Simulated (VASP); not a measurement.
# MgF2 (lda) (Pa-3) in VASP: notebook

Runs on MgF2 (lda). Level: LDA. Tasks: single point.

Program: VASP 6.6.1. These are calculated values, not measurements. Logs are shortened: lines on timing, memory, paths and dates and some standing lists are left out, and cuts for length are marked.

**1. The cell of the first run**

The structure is cubic, space group Pa-3 (No. 205). The conventional cell has a = 4.870 Å, b = 4.870 Å, c = 4.870 Å, α = 90.00°, β = 90.00°, γ = 90.00°. Mg (site symmetry -3) has 6 F at 1.99 Å within 2.6 Å. F (site symmetry 3) has 3 Mg at 1.99 Å and 6 F at 2.59 Å within 2.6 Å.

**2. Single point, LDA**

Input file INCAR:

```
SYSTEM = MgF2
  ALGO = Normal
  EDIFF = 1E-6
  ENCUT = 520
  ISIF = 2
  ISMEAR = 0
  LASPH = .True.
  LCHARG = .False.
  LREAL = .False.
  LWAVE = .False.
  NBANDS = 44
  NELM = 100
  PREC = Accurate
  SIGMA = 0.02
```

Input file KPOINTS:

```
k-points
0
Gamma
  6 6 6
  0 0 0
```

Input file POSCAR:

```
MgF2
1.0
    4.8697241309      0.0000000000      0.0000000000
    0.0000000000      4.8697241309      0.0000000000
    0.0000000000      0.0000000000      4.8697241309
Mg F
4 8
Direct
    0.0000000000      0.5000000000      0.5000000000
    0.5000000000      0.5000000000      0.0000000000
    0.5000000000      0.0000000000      0.5000000000
    0.0000000000      0.0000000000      0.0000000000
    0.3409007804      0.1590992196      0.8409007804
    0.1590992196      0.8409007804      0.3409007804
    0.8409007804      0.3409007804      0.1590992196
    0.6590992196      0.6590992196      0.6590992196
    0.3409007804      0.3409007804      0.3409007804
    0.1590992196      0.6590992196      0.8409007804
    0.8409007804      0.1590992196      0.6590992196
    0.6590992196      0.8409007804      0.1590992196
```

Potentials or basis: VASP PAW LDA potentials, release 64 (Mg, F).

Started as:

```sh
$ cat potpaw_LDA.64/Mg/POTCAR potpaw_LDA.64/F/POTCAR > POTCAR
$ mpirun -np 1 vasp_std > vasp.out
```

OUTCAR:

```text
SYSTEM = MgF2
   EDIFF = 1E-6
   ENCUT = 520
   ISIF = 2
   ISMEAR = 0
   LASPH = .True.
   LREAL = .False.
   NELM = 100
   PREC = Accurate

 ion  position               nearest neighbor table
   1  0.000  0.500  0.500-   6 1.99   7 1.99   8 1.99   9 1.99  10 1.99  11 1.99   2 3.44   3 3.44
                             4 3.44   2 3.44   4 3.44   3 3.44   4 3.44   4 3.44   2 3.44   3 3.44
   2  0.500  0.500  0.000-   5 1.99   7 1.99   8 1.99   9 1.99  10 1.99  12 1.99   1 3.44   3 3.44
                             4 3.44   1 3.44   3 3.44   3 3.44   4 3.44   3 3.44   1 3.44   4 3.44
   3  0.500  0.000  0.500-   5 1.99   6 1.99   8 1.99   9 1.99  11 1.99  12 1.99   1 3.44   2 3.44
                             4 3.44   2 3.44   4 3.44   1 3.44   2 3.44   2 3.44   1 3.44   4 3.44
   4  0.000  0.000  0.000-   5 1.99   6 1.99   7 1.99  10 1.99  11 1.99  12 1.99   1 3.44   2 3.44
                             3 3.44   1 3.44   3 3.44   1 3.44   2 3.44   1 3.44   2 3.44   3 3.44
   5  0.341  0.159  0.841-   2 1.99   3 1.99   4 1.99
   6  0.159  0.841  0.341-   1 1.99   3 1.99   4 1.99
   7  0.841  0.341  0.159-   1 1.99   2 1.99   4 1.99
   8  0.659  0.659  0.659-   1 1.99   2 1.99   3 1.99
   9  0.341  0.341  0.341-   1 1.99   2 1.99   3 1.99
  10  0.159  0.659  0.841-   1 1.99   2 1.99   4 1.99
  11  0.841  0.159  0.659-   1 1.99   3 1.99   4 1.99
  12  0.659  0.841  0.159-   2 1.99   3 1.99   4 1.99

  LATTYP: Found a simple cubic cell.
 ALAT       =     4.8697241309

  Lattice vectors:

 A1 = (   4.8697241309,   0.0000000000,   0.0000000000)
 A2 = (   0.0000000000,   4.8697241309,   0.0000000000)
 A3 = (   0.0000000000,   0.0000000000,   4.8697241309)

Analysis of symmetry for initial positions (statically):
=====================================================================
 Subroutine PRICEL returns:
 Original cell was already a primitive cell.

 Routine SETGRP: Setting up the symmetry group for a
 simple cubic supercell.

 Subroutine GETGRP returns: Found 24 space group operations
 (whereof  6 operations were pure point group operations)
 out of a pool of 48 trial point group operations.

The static configuration has the point symmetry S_6 .
 The point group associated with its full space group is T_h .

Analysis of symmetry for dynamics (positions and initial velocities):
=====================================================================
 Subroutine PRICEL returns:
 Original cell was already a primitive cell.

 Routine SETGRP: Setting up the symmetry group for a
 simple cubic supercell.

 Subroutine GETGRP returns: Found 24 space group operations
 (whereof  6 operations were pure point group operations)
 out of a pool of 48 trial point group operations.

The dynamic configuration has the point symmetry S_6 .
 The point group associated with its full space group is T_h .

 Subroutine INISYM returns: Found 24 space group operations
 (whereof  6 operations are pure point group operations),
 and found     1 'primitive' translations

----------------------------------------------------------------------------------------

                                     Primitive cell

  volume of cell :     115.4817

  direct lattice vectors                    reciprocal lattice vectors
     4.869724131  0.000000000  0.000000000     0.205350441  0.000000000  0.000000000
     0.000000000  4.869724131  0.000000000     0.000000000  0.205350441  0.000000000
     0.000000000  0.000000000  4.869724131     0.000000000  0.000000000  0.205350441

  length of vectors
     4.869724131  4.869724131  4.869724131     0.205350441  0.205350441  0.205350441

  position of ions in fractional coordinates (direct lattice)
     0.000000000  0.500000000  0.500000000
     0.500000000  0.500000000  0.000000000
     0.500000000  0.000000000  0.500000000
     0.000000000  0.000000000  0.000000000
     0.340900780  0.159099220  0.840900780
     0.159099220  0.840900780  0.340900780
     0.840900780  0.340900780  0.159099220
     0.659099220  0.659099220  0.659099220
     0.340900780  0.340900780  0.340900780
     0.159099220  0.659099220  0.840900780
     0.840900780  0.159099220  0.659099220
     0.659099220  0.840900780  0.159099220

  ion indices of the primitive-cell ions
   primitive index   ion index
                 1           1
                 2           2
                 3           3
                 4           4
                 5           5
                 6           6
                 7           7
                 8           8
                 9           9
                10          10
                11          11
                12          12

----------------------------------------------------------------------------------------

 KPOINTS: k-points

Automatic generation of k-mesh.
 Grid dimensions read from file:
 generate k-points for:    6    6    6

 Generating k-lattice:

  Cartesian coordinates                     Fractional coordinates (reciprocal lattice)
     0.034225074  0.000000000  0.000000000     0.166666667  0.000000000  0.000000000
     0.000000000  0.034225074  0.000000000     0.000000000  0.166666667  0.000000000
     0.000000000  0.000000000  0.034225074     0.000000000  0.000000000  0.166666667

  Length of vectors
     0.034225074  0.034225074  0.034225074

  Shift w.r.t. Gamma in fractional coordinates (k-lattice)
     0.000000000  0.000000000  0.000000000

 Subroutine IBZKPT returns following result:
 ===========================================

 Found     24 irreducible k-points:

 Following reciprocal coordinates:
            Coordinates               Weight
  0.000000  0.000000  0.000000      1.000000
  0.166667  0.000000  0.000000      6.000000
  0.333333  0.000000  0.000000      6.000000
  0.500000  0.000000  0.000000      3.000000
  0.166667  0.166667  0.000000     12.000000
  0.333333  0.166667  0.000000     12.000000
[... 16 lines left out ...]
  0.500000  0.500000  0.333333      6.000000
  0.500000  0.500000  0.500000      1.000000
   k-points           NKPTS =     24   k-points in BZ     NKDIM =     24   number of bands    NBANDS=     44
   number of dos      NEDOS =    301   number of ions     NIONS =     12
   total plane-waves  NPLWV =  46656
   dimension x,y,z NGX =    36 NGY =   36 NGZ =   36
   dimension x,y,z NGXF=    72 NGYF=   72 NGZF=   72
   ions per type =               4   8
   NGX,Y,Z   is equivalent  to a cutoff of  12.29, 12.29, 12.29 a.u.
   NGXF,Y,Z  is equivalent  to a cutoff of  24.58, 24.58, 24.58 a.u.
 SYSTEM =  MgF2
   PREC   = accura    normal or accurate (medium, high low for compatibility)
   ISTART =      0    job   : 0-new  1-cont  2-samecut
   ICHARG =      2    charge: 1-file 2-atom 10-const
   ISPIN  =      1    spin polarized calculation?
   LNONCOLLINEAR =      F non collinear calculations
   LSORBIT =      F    spin-orbit coupling
   LASPH  =      T    aspherical Exc in radial PAW
   ENCUT  =  520.0 eV  38.22 Ry    6.18 a.u.   9.05  9.05  9.05*2*pi/ulx,y,z
   NELM   =    100;   NELMIN=  2; NELMDL= -5     # of ELM steps
   EDIFF  = 0.1E-05   stopping-criterion for ELM
   LREAL  =      F    real-space projection
   EDIFFG = 0.1E-04   stopping-criterion for IOM
   NSW    =      0    number of steps for IOM
   IBRION =     -1    ionic relax: 0-MD 1-quasi-New 2-CG
   NFREE  =      0    steps in history (QN), initial steepest desc. (CG)
   ISIF   =      2    stress and relaxation
   ISYM   =      2    0-nonsym 1-usesym 2-fastsym
   POTIM  = 0.5000    time-step for ionic-motion
   TEBEG  =    0.0;   TEEND  =   0.0 temperature during run
   PSTRESS=    0.0 pullay stress
   NELECT =      64.0000    total number of electrons
   NUPDOWN=      -1.0000    fix difference up-down
   EMIN   =  10.00;   EMAX   =-10.00  energy-range for DOS
   EFERMI =   0.00;   METHOD = LEGACY
   ISMEAR =     0;   SIGMA  =   0.02  broadening in eV -4-tet -1-fermi 0-gaus
   EFERMI_NEDOS =   21; number of points for ismear=-14 and -15
   IALGO  =     38    algorithm
   IMIX   =      4    mixing-type and parameters
     AMIX     =   0.40;   BMIX     =  1.00
     AMIX_MAG =   1.60;   BMIX_MAG =  1.00
  volume/ion in A,a.u.               =       9.62        64.94
  Fermi-wavevector in a.u.,A,eV,Ry     =   1.344716  2.541144 24.602874  1.808260
  Thomas-Fermi vector in A             =   2.472687
   LORBIT       =      0    0 simple, 1 ext, 2 COOP (PROOUT), +10 PAW based schemes
   GGA     = CA    functional components
   LHFCALC =     F    Hartree Fock is set to
   AEXX    =    0.0000 exact exchange contribution
   IVDW    =     0    specifies the selected vdW correction
   LEPSILON=     F    determine dielectric tensor
   LRPA    =     F    only Hartree local field effects (RPA)
 non-spin polarized calculation
 Gauss-broadening in eV      SIGMA  =   0.02
  energy-cutoff  :      520.00
  volume of cell :      115.48
 maximum number of plane-waves:      3136
   NGX = 19   NGY = 19   NGZ = 19

 number of electron      64.0000100 magnetization

 Free energy of the ion-electron system (eV)
  ---------------------------------------------------
  ext. energy  EPLUGINS =         0.00000000
  ---------------------------------------------------
  free energy    TOTEN  =       -69.67802854 eV

  energy without entropy =      -69.67802854  energy(sigma->0) =      -69.67802854

 E-fermi :  -0.4231     XC(G=0): -11.1903

 val. band max:       -0.5127990378   @ k =   0.0000   0.0000   0.0000
 cond. band min:       6.5387338763   @ k =   0.0000   0.0000   0.0000
 fundamental gap:      7.0515329142
 Fermi energy:        -0.4230830664

 k-point     1 :       0.0000    0.0000    0.0000
  band No.  band energies     occupation
      1     -21.2496      2.00000
      2     -20.3008      2.00000
      3     -20.3008      2.00000
      4     -20.3008      2.00000
      5     -20.0661      2.00000
      6     -20.0661      2.00000
[... 36 lines left out ...]
     43      14.6729      0.00000
     44      14.6729      0.00000

 k-point     2 :       0.1667    0.0000    0.0000
  band No.  band energies     occupation
      1     -21.1976      2.00000
      2     -20.3939      2.00000
      3     -20.2855      2.00000
      4     -20.2788      2.00000
      5     -20.0817      2.00000
      6     -20.0581      2.00000
[... 36 lines left out ...]
     43      14.6492      0.00000
     44      14.9121      0.00000

 k-point     3 :       0.3333    0.0000    0.0000
  band No.  band energies     occupation
      1     -21.0512      2.00000
      2     -20.5995      2.00000
      3     -20.2427      2.00000
      4     -20.2195      2.00000
      5     -20.1250      2.00000
      6     -20.0804      2.00000
[... 36 lines left out ...]
     43      14.6505      0.00000
     44      14.9669      0.00000

 k-point     4 :       0.5000    0.0000    0.0000
  band No.  band energies     occupation
      1     -20.8371      2.00000
      2     -20.8371      2.00000
      3     -20.1836      2.00000
      4     -20.1836      2.00000
      5     -20.1434      2.00000
      6     -20.1434      2.00000
[... 882 lines left out ...]
     43      15.1932      0.00000
     44      15.1932      0.00000

 k-point    23 :       0.5000    0.5000    0.3333
  band No.  band energies     occupation
      1     -20.4031      2.00000
      2     -20.4031      2.00000
      3     -20.4031      2.00000
      4     -20.4031      2.00000
      5     -20.1330      2.00000
      6     -20.1330      2.00000
[... 36 lines left out ...]
     43      15.0895      0.00000
     44      15.0895      0.00000

 k-point    24 :       0.5000    0.5000    0.5000
  band No.  band energies     occupation
      1     -20.3128      2.00000
      2     -20.3128      2.00000
      3     -20.3128      2.00000
      4     -20.3128      2.00000
      5     -20.2266      2.00000
      6     -20.2266      2.00000
[... 36 lines left out ...]
     43      15.1314      0.00000
     44      15.1314      0.00000

------------------------ aborting loop because EDIFF is reached ----------------------------------------

  FORCE on cell =-STRESS in cart. coord.  units (eV):
  Direction    XX          YY          ZZ          XY          YZ          ZX
  --------------------------------------------------------------------------------------
  -------------------------------------------------------------------------------------
  Total       -1.4649827     -1.4649827     -1.4649827      0.0000000      0.0000000      0.0000000
  in kB      -20.3249746    -20.3249746    -20.3249746      0.0000000      0.0000000      0.0000000
  external PRESSURE =     -20.3249746 kB  Pullay stress =       0.0000000 kB

 VOLUME and BASIS-vectors are now :
 -----------------------------------------------------------------------------
  energy-cutoff  :      520.00
  volume of cell :      115.48
      direct lattice vectors                 reciprocal lattice vectors
     4.869724131  0.000000000  0.000000000     0.205350441  0.000000000  0.000000000
     0.000000000  4.869724131  0.000000000     0.000000000  0.205350441  0.000000000
     0.000000000  0.000000000  4.869724131     0.000000000  0.000000000  0.205350441

 POSITION                                       TOTAL-FORCE (eV/Angst)
 -----------------------------------------------------------------------------------
      0.00000      2.43486      2.43486        -0.000000      0.000000     -0.000000
      2.43486      2.43486      0.00000        -0.000000      0.000000     -0.000000
      2.43486      0.00000      2.43486        -0.000000      0.000000     -0.000000
      0.00000      0.00000      0.00000        -0.000000      0.000000     -0.000000
      1.66009      0.77477      4.09495        -0.004744      0.004744     -0.004744
      0.77477      4.09495      1.66009         0.004744     -0.004744     -0.004744
      4.09495      1.66009      0.77477        -0.004744     -0.004744      0.004744
      3.20963      3.20963      3.20963         0.004744      0.004744      0.004744
      1.66009      1.66009      1.66009        -0.004744     -0.004744     -0.004744
      0.77477      3.20963      4.09495         0.004744      0.004744     -0.004744
      4.09495      0.77477      3.20963        -0.004744      0.004744      0.004744
      3.20963      4.09495      0.77477         0.004744     -0.004744      0.004744
 -----------------------------------------------------------------------------------
    total drift:                                0.000000      0.000000     -0.000000

  FREE ENERGIE OF THE ION-ELECTRON SYSTEM (eV)
  ---------------------------------------------------
  free  energy   TOTEN  =       -69.6780285380 eV

  energy  without entropy=      -69.6780285380  energy(sigma->0) =      -69.67802854
```

It took 42 s on 1 thread of AMD EPYC 9R45 (Zen 5), shared host; peak memory 0.19 GiB.

Results:

* Free energy: -69.6780 eV
* Pressure: -2.0 GPa
* Largest force: 0.008 eV/Å
* Band gap on the k mesh: 7.05 eV, direct

Forces on the atoms (eV/Å):
```
Mg   0.000  0.000  0.000
Mg   0.000  0.000  0.000
Mg   0.000  0.000  0.000
Mg   0.000  0.000  0.000
F   -0.005  0.005 -0.005
F    0.005 -0.005 -0.005
F   -0.005 -0.005  0.005
F    0.005  0.005  0.005
F   -0.005 -0.005 -0.005
F    0.005  0.005 -0.005
F   -0.005  0.005  0.005
F    0.005 -0.005  0.005
```

**3. Single point, LDA**

Input file INCAR:

```
SYSTEM = MgF2
PREC     = Accurate       ! precision mode
ENCUT    = 520            ! plane-wave cutoff, eV
EDIFF    = 1E-6           ! SCF threshold, eV
ISMEAR   = 0              ! smearing method
SIGMA    = 0.1            ! smearing width, eV
LREAL    = .False.        ! projectors in reciprocal space
LASPH    = .True.         ! aspherical terms in the spheres
NELM     = 100            ! most SCF steps
ALGO     = Normal         ! electronic algorithm
ISIF     = 2              ! what is computed and relaxed
LWAVE    = .False.        ! write WAVECAR
LCHARG   = .False.        ! write CHGCAR
NBANDS   = 44             ! bands
```

Input file KPOINTS:

```
Automatic mesh
0
Gamma
  4 4 4
  0 0 0
```

POSCAR is that of step 2.

Potentials or basis: VASP PAW LDA potentials, release 64 (Mg, F).

Started as:

```sh
$ cat potpaw_LDA.64/Mg/POTCAR potpaw_LDA.64/F/POTCAR > POTCAR
$ mpirun -np 1 vasp_std > vasp.out
```

Run time: 20 s. Hardware: 1 thread of AMD EPYC 9R45 (Zen 5), shared host; peak memory 0.16 GiB.

The run converged. Its results:

| Property | Result |
| --- | --- |
| Free energy | -69.6779 eV |
| Pressure | -2.0 GPa |
| Largest force | 0.008 eV/Å |
| Band gap on the k mesh | 7.05 eV, direct |

Forces in eV/Å, atoms in the order of the input:
```
Mg   0.000  0.000  0.000
Mg   0.000  0.000  0.000
Mg   0.000  0.000  0.000
Mg   0.000  0.000  0.000
F   -0.005  0.005 -0.005
F    0.005 -0.005 -0.005
F   -0.005 -0.005  0.005
F    0.005  0.005  0.005
F   -0.005 -0.005 -0.005
F    0.005  0.005 -0.005
F   -0.005  0.005  0.005
F    0.005 -0.005  0.005
```

Levels at points of the mesh, in eV from the valence-band top:
```csv
k point,band 28,band 29,band 30,band 31,band 32,band 33,band 34,band 35,band 36,band 37
"(0.00, 0.00, 0.00)",-0.91,-0.34,0.00,0.00,0.00,7.05,12.71,12.71,12.71,13.77
"(0.50, 0.00, 0.00)",-0.77,-0.32,-0.32,-0.07,-0.07,9.38,9.38,13.06,13.06,13.69
"(0.50, 0.50, 0.00)",-0.96,-0.31,-0.31,-0.31,-0.31,10.95,10.95,10.95,10.95,13.64
"(0.50, 0.50, 0.50)",-1.06,-0.55,-0.55,-0.55,-0.55,12.02,12.02,12.02,12.02,12.18
```

As with any semilocal functional, this LDA gap is likely too small.
